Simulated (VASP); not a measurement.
# TiO2 (C2/c) in VASP: notebook

The runs below take TiO2 through single point, with r2SCAN+D3(BJ).

Program: VASP 6.6.1. These are calculated values, not measurements. Logs are shortened: lines on timing, memory, paths and dates and some standing lists are left out, and cuts for length are marked.

## 1. The cell of the first run

It takes space group C2/c (No. 15, monoclinic). The conventional cell has a = 5.412 Å, b = 5.413 Å, c = 5.472 Å, α = 90.00°, β = 118.77°, γ = 90.00°. Within 2.6 Å of Ti (site symmetry 2) lie 6 O at 1.93 to 2.00 Å. Within 2.6 Å of O (site symmetry 1) lie 3 Ti at 1.93 to 2.00 Å and 2 O at 2.50 Å.

## 2. Single point, r2SCAN+D3(BJ)

File POSCAR:

```
TiO2
1.0
    2.7060300000     -2.7066600000      0.0000000000
    2.7060300000      2.7066600000      0.0000000000
   -2.6335300000      0.0000000000      4.7966400000
Ti O
2 4
Direct
    0.1341100000      0.8658900000      0.2500000000
    0.8658900000      0.1341100000      0.7500000000
    0.3312200000      0.0887600000      0.6671500000
    0.6687800000      0.9112400000      0.3328500000
    0.9112400000      0.6687800000      0.8328500000
    0.0887600000      0.3312200000      0.1671500000
```

File INCAR.step1:

```
  ALGO = Normal
  EDIFF = 1E-4
  ENCUT = 520
  GGA = PE
  ISMEAR = -1
  LASPH = True
  LCHARG = False
  LREAL = False
  LWAVE = True
  NBANDS = 33
  NELM = 60
  PREC = Accurate
  SIGMA = 0.02
```

File INCAR.step2:

```
  ALGO = Normal
  EDIFF = 1E-6
  ENCUT = 520
  ISIF = 2
  ISMEAR = -1
  ISTART = 1
  IVDW = 12
  LASPH = True
  LCHARG = False
  LMIXTAU = True
  LREAL = False
  LWAVE = False
  METAGGA = R2SCAN
  NBANDS = 33
  NELM = 60
  PREC = Accurate
  SIGMA = 0.02
  VDW_A1 = 0.49484001
  VDW_A2 = 5.73083694
  VDW_S6 = 1.0
  VDW_S8 = 0.78981345
```

File KPOINTS:

```
k-points
0
Gamma
  6 6 4
```

Potentials or basis: VASP PAW PBE potentials, release 64 (Ti_sv, O).

Started as:

```sh
$ cat potpaw_PBE.64/Ti_sv/POTCAR potpaw_PBE.64/O/POTCAR > POTCAR
$ cp INCAR.step1 INCAR
$ mpirun -np 1 vasp_std > vasp.out
$ cp INCAR.step2 INCAR
$ mpirun -np 1 vasp_std > vasp.out
```

OUTCAR:

```text
EDIFF = 1E-6
   ENCUT = 520
   ISIF = 2
   ISMEAR = -1
   ISTART = 1
   IVDW = 12
   LASPH = True
   LREAL = False
   METAGGA = R2SCAN
   NELM = 60
   PREC = Accurate
 IVDW          = 12

 ion  position               nearest neighbor table
   1  0.134  0.866  0.250-   4 1.93   6 1.93   6 1.98   4 1.98   3 2.00   5 2.00
   2  0.866  0.134  0.750-   5 1.93   3 1.93   5 1.98   3 1.98   6 2.00   4 2.00
   3  0.331  0.089  0.667-   2 1.93   2 1.98   1 2.00
   4  0.669  0.911  0.333-   1 1.93   1 1.98   2 2.00
   5  0.911  0.669  0.833-   2 1.93   2 1.98   1 2.00
   6  0.089  0.331  0.167-   1 1.93   1 1.98   2 2.00

  LATTYP: Found a base centered monoclinic cell.
 ALAT       =     5.4120600000
 B/A-ratio  =     1.0002328134
 C/A-ratio  =     1.0110828889
 COS(beta)  =    -0.4812701284

  Lattice vectors:

 A1 = (   2.7060300000,  -2.7066600000,   0.0000000000)
 A2 = (   2.7060300000,   2.7066600000,   0.0000000000)
 A3 = (  -2.6335300000,   0.0000000000,   4.7966400000)

Analysis of symmetry for initial positions (statically):
=====================================================================
 Subroutine PRICEL returns:
 Original cell was already a primitive cell.

 Routine SETGRP: Setting up the symmetry group for a
 base centered monoclinic supercell.

 Subroutine GETGRP returns: Found  4 space group operations
 (whereof  2 operations were pure point group operations)
 out of a pool of  4 trial point group operations.

The static configuration has the point symmetry S_2 .
 The point group associated with its full space group is C_2h.

Analysis of symmetry for dynamics (positions and initial velocities):
=====================================================================
 Subroutine PRICEL returns:
 Original cell was already a primitive cell.

 Routine SETGRP: Setting up the symmetry group for a
 base centered monoclinic supercell.

 Subroutine GETGRP returns: Found  4 space group operations
 (whereof  2 operations were pure point group operations)
 out of a pool of  4 trial point group operations.

The dynamic configuration has the point symmetry S_2 .
 The point group associated with its full space group is C_2h.

 Subroutine INISYM returns: Found  4 space group operations
 (whereof  2 operations are pure point group operations),
 and found     1 'primitive' translations

[... 102 lines left out ...]
   EDIFF  = 0.1E-05   stopping-criterion for ELM
   LREAL  =      F    real-space projection
   EDIFFG = 0.1E-04   stopping-criterion for IOM
   NSW    =      0    number of steps for IOM
   IBRION =     -1    ionic relax: 0-MD 1-quasi-New 2-CG
   NFREE  =      0    steps in history (QN), initial steepest desc. (CG)
   ISIF   =      2    stress and relaxation
   ISYM   =      2    0-nonsym 1-usesym 2-fastsym
   POTIM  = 0.5000    time-step for ionic-motion
   TEBEG  =    0.0;   TEEND  =   0.0 temperature during run
   PSTRESS=    0.0 pullay stress
   NELECT =      48.0000    total number of electrons
   NUPDOWN=      -1.0000    fix difference up-down
   EMIN   =  10.00;   EMAX   =-10.00  energy-range for DOS
   EFERMI =   0.00;   METHOD = LEGACY
   ISMEAR =    -1;   SIGMA  =   0.02  broadening in eV -4-tet -1-fermi 0-gaus
   EFERMI_NEDOS =   21; number of points for ismear=-14 and -15
   IALGO  =     38    algorithm
   IMIX   =      4    mixing-type and parameters
     AMIX     =   0.40;   BMIX     =  1.00
     AMIX_MAG =   1.60;   BMIX_MAG =  1.00
  volume/ion in A,a.u.               =      11.71        79.03
  Fermi-wavevector in a.u.,A,eV,Ry     =   1.441819  2.724643 28.284366  2.078842
  Thomas-Fermi vector in A             =   2.560409
   LORBIT       =      0    0 simple, 1 ext, 2 COOP (PROOUT), +10 PAW based schemes
   METAGGA = R2SCAN    functional components
   LHFCALC =     F    Hartree Fock is set to
   AEXX    =    0.0000 exact exchange contribution
   IVDW    =    12    specifies the selected vdW correction
   LEPSILON=     F    determine dielectric tensor
   LRPA    =     F    only Hartree local field effects (RPA)
 non-spin polarized calculation
  energy-cutoff  :      520.00
  volume of cell :       70.26
 maximum number of plane-waves:      1908
   NGX = 15   NGY = 15   NGZ = 21

 number of electron      47.9999994 magnetization

 Free energy of the ion-electron system (eV)
  ---------------------------------------------------
  ext. energy  EPLUGINS =         0.00000000
  ---------------------------------------------------
  free energy    TOTEN  =       -69.82613716 eV

  energy without entropy =      -69.82613716  energy(sigma->0) =      -69.82613716

 E-fermi :   3.2841     XC(G=0): -11.3026

 val. band max:        2.7630943551   @ k =   0.5000   0.5000   0.0000
 cond. band min:       5.2259450935   @ k =   0.0000   0.0000   0.0000
 fundamental gap:      2.4628507384
 Fermi energy:         3.2841104139

 k-point     1 :       0.0000    0.0000    0.0000
  band No.  band energies     occupation
      1     -55.9493      2.00000
      2     -55.8958      2.00000
      3     -31.3261      2.00000
      4     -31.1009      2.00000
      5     -31.1004      2.00000
      6     -31.0398      2.00000
[... 853 lines left out ...]
     32       8.9669      0.00000
     33       9.1880      0.00000

 [... further k-points ...]

------------------------ aborting loop because EDIFF is reached ----------------------------------------

 Edisp (eV)   -0.62561

 E8    (eV) :    -0.1935

  FORCE on cell =-STRESS in cart. coord.  units (eV):
  Direction    XX          YY          ZZ          XY          YZ          ZX
  --------------------------------------------------------------------------------------
  -------------------------------------------------------------------------------------
  Total      -2.92104    -2.94049    -2.91564     0.00000     0.00000    -0.10287
  in kB     -66.60613   -67.04975   -66.48308     0.00000     0.00000    -2.34561
  external pressure =      -66.71 kB  Pullay stress =        0.00 kB

 VOLUME and BASIS-vectors are now :
 -----------------------------------------------------------------------------
  energy-cutoff  :      520.00
  volume of cell :       70.26
      direct lattice vectors                 reciprocal lattice vectors
     2.706030000 -2.706660000  0.000000000     0.184772527 -0.184729519  0.101446844
     2.706030000  2.706660000  0.000000000     0.184772527  0.184729519  0.101446844
    -2.633530000  0.000000000  4.796640000     0.000000000  0.000000000  0.208479269

 POSITION                                       TOTAL-FORCE (eV/Angst)
 -----------------------------------------------------------------------------------
      2.04765      1.98068      1.19916         0.000000      0.095169     -0.000000
      0.73088     -1.98068      3.59748         0.000000     -0.095169      0.000000
     -0.62048     -0.65626      3.20008        -0.003731     -0.030358     -0.197267
      3.39901      0.65626      1.59656         0.003731      0.030358      0.197267
      2.08225     -0.65626      3.99488         0.003731     -0.030358      0.197267
      0.69628      0.65626      0.80176        -0.003731      0.030358     -0.197267
 -----------------------------------------------------------------------------------
    total drift:                                0.000000      0.000000     -0.000000

  FREE ENERGIE OF THE ION-ELECTRON SYSTEM (eV)
  ---------------------------------------------------
  free  energy   TOTEN  =       -70.4517507545 eV

  energy  without entropy=      -70.4517507545  energy(sigma->0) =      -70.45175075
```

OUTCAR.step1:

```text
EDIFF = 1E-4
   ENCUT = 520
   GGA = PE
   ISMEAR = -1
   LASPH = True
   LREAL = False
[... 1103 lines left out ...]
      3.39901      0.65626      1.59656        -0.001610      0.026884      0.101930
      2.08225     -0.65626      3.99488        -0.001610     -0.026884      0.101930
      0.69628      0.65626      0.80176         0.001610      0.026884     -0.101930
 -----------------------------------------------------------------------------------
    total drift:                                0.000000      0.000000      0.000000

  FREE ENERGIE OF THE ION-ELECTRON SYSTEM (eV)
  ---------------------------------------------------
  free  energy   TOTEN  =       -53.8547108701 eV

  energy  without entropy=      -53.8547108701  energy(sigma->0) =      -53.85471087
```

OSZICAR.step1:

```text
N       E                     dE             d eps       ncg     rms          rms(c)
DAV:   1     0.663192234363E+03    0.66319E+03   -0.24512E+04  3102   0.169E+03
DAV:   2     0.302562038646E+02   -0.63294E+03   -0.58522E+03  3464   0.512E+02
DAV:   3    -0.649973364279E+02   -0.95254E+02   -0.93839E+02  4176   0.190E+02
DAV:   4    -0.710666347168E+02   -0.60693E+01   -0.60580E+01  4942   0.449E+01
DAV:   5    -0.713191435955E+02   -0.25251E+00   -0.25248E+00  3931   0.659E+00    0.311E+01
DAV:   6    -0.541621662075E+02    0.17157E+02   -0.80443E+01  4376   0.877E+01    0.115E+01
DAV:   7    -0.541418740339E+02    0.20292E-01   -0.15667E+01  4085   0.337E+01    0.915E+00
DAV:   8    -0.539903221117E+02    0.15155E+00   -0.53040E-01  3974   0.579E+00    0.692E+00
DAV:   9    -0.539586499897E+02    0.31672E-01   -0.11440E+00  4251   0.122E+01    0.301E+00
DAV:  10    -0.538670008507E+02    0.91649E-01   -0.59484E-01  4245   0.722E+00    0.939E-01
DAV:  11    -0.538561974970E+02    0.10803E-01   -0.48156E-02  4157   0.164E+00    0.560E-01
DAV:  12    -0.538553153030E+02    0.88219E-03   -0.10462E-02  3783   0.119E+00    0.196E-01
DAV:  13    -0.538547385026E+02    0.57680E-03   -0.14494E-03  4284   0.369E-01    0.452E-02
DAV:  14    -0.538547108701E+02    0.27633E-04   -0.12087E-04  2536   0.130E-01
   1 F= -.53854711E+02 E0= -.53854711E+02  d E =-.140629E-14
```

Wall time 11 min (1 thread of Intel Xeon 8259CL, shared host); peak memory 0.25 GiB.

What came out:

- Free energy: -70.4518 eV
- Pressure: -6.7 GPa
- Largest force: 0.200 eV/Å
- Band gap on the k mesh: 2.46 eV (least direct gap 2.81 eV)
- Dispersion energy per atom: -0.104 eV

Forces on the atoms (eV/Å):
```
Ti   0.000  0.095  0.000
Ti   0.000 -0.095  0.000
O   -0.004 -0.030 -0.197
O    0.004  0.030  0.197
O    0.004 -0.030  0.197
O   -0.004  0.030 -0.197
```

Caveat: the cell stands under tension; the PAW data sets were made with another functional, which shifts forces and pressure a little.

## 3. Single point, r2SCAN+D3(BJ)

This run uses another cell than the first one, of 12.18 Å³/atom.

POSCAR: that of step 2 with these lines changed.

```diff
@@ -2,5 +2,5 @@
 1.0
-    2.7060300000     -2.7066600000      0.0000000000
-    2.7060300000      2.7066600000      0.0000000000
-   -2.6335300000      0.0000000000      4.7966400000
+    2.7416397415     -2.7422780319      0.0000000000
+    2.7416397415      2.7422780319      0.0000000000
+   -2.6681856847      0.0000000000      4.8597609227
 Ti O
```

File INCAR.step1:

```
SYSTEM = TiO2
  ALGO = Normal
  EDIFF = 1E-4
  ENCUT = 520
  GGA = PE
  ISMEAR = -1
  LASPH = .TRUE.
  LCHARG = .FALSE.
  LREAL = .FALSE.
  LWAVE = .TRUE.
  NBANDS = 33
  NELM = 60
  PREC = Accurate
  SIGMA = 0.02
```

INCAR.step2: that of step 2 with these lines changed.

```diff
@@ -1 +1,2 @@
+SYSTEM = TiO2
   ALGO = Normal
@@ -7,7 +8,7 @@
   IVDW = 12
-  LASPH = True
-  LCHARG = False
-  LMIXTAU = True
-  LREAL = False
-  LWAVE = False
+  LASPH = .TRUE.
+  LCHARG = .FALSE.
+  LMIXTAU = .TRUE.
+  LREAL = .FALSE.
+  LWAVE = .FALSE.
   METAGGA = R2SCAN
```

File KPOINTS:

```
k-points
0
G
  6 6 4
  0 0 0
```

Potentials or basis: VASP PAW PBE potentials, release 64 (Ti_sv, O).

Started as:

```sh
$ cat potpaw_PBE.64/Ti_sv/POTCAR potpaw_PBE.64/O/POTCAR > POTCAR
$ cp INCAR.step1 INCAR
$ mpirun -np 1 vasp_std > vasp.out
$ cp INCAR.step2 INCAR
$ mpirun -np 1 vasp_std > vasp.out
```

It took 15 min on 1 thread of Intel Xeon 8259CL, shared host; peak memory 0.26 GiB.

It converged, with:

```
Free energy                : -70.2727 eV
Pressure                   : -13.9 GPa
Largest force              : 0.414 eV/Å
Band gap on the k mesh     : 2.36 eV (least direct gap 2.70 eV)
Dispersion energy per atom : -0.100 eV
```

Forces in eV/Å, atoms in the order of the input:
```
Ti   0.000  0.049  0.000
Ti   0.000 -0.049  0.000
O    0.027 -0.070 -0.408
O   -0.027  0.070  0.408
O   -0.027 -0.070  0.408
O    0.027  0.070 -0.408
```

Stress tensor (GPa, compression positive):
```
-13.80   0.00  -0.54
  0.00 -13.84   0.00
 -0.54   0.00 -14.17
```

Levels at points of the mesh, in eV from the valence-band top:
| k point | band 21 | band 22 | band 23 | band 24 | band 25 | band 26 | band 27 | band 28 |
| --- | --- | --- | --- | --- | --- | --- | --- | --- |
| (0.00, 0.00, 0.00) | -0.81 | -0.78 | -0.43 | -0.42 | 2.36 | 3.02 | 3.98 | 3.99 |
| (0.50, 0.00, 0.00) | -1.77 | -0.96 | -0.87 | -0.65 | 3.42 | 3.55 | 3.56 | 3.79 |
| (0.50, 0.50, 0.00) | -2.12 | -1.84 | -0.02 | 0.00 | 3.42 | 3.46 | 3.69 | 4.01 |
| (0.00, 0.00, 0.50) | -1.29 | -1.29 | -0.15 | -0.15 | 2.68 | 2.68 | 3.83 | 3.83 |
| (0.50, 0.00, 0.50) | -1.80 | -0.95 | -0.85 | -0.65 | 3.29 | 3.63 | 3.68 | 3.68 |
| (0.50, 0.50, 0.50) | -1.98 | -1.98 | -0.02 | -0.02 | 3.44 | 3.44 | 3.86 | 3.86 |

Caveat: the cell stands under tension; the PAW data sets were made with another functional, which shifts forces and pressure a little. A k mesh can miss the band edges.

[end of part 1 of 2]
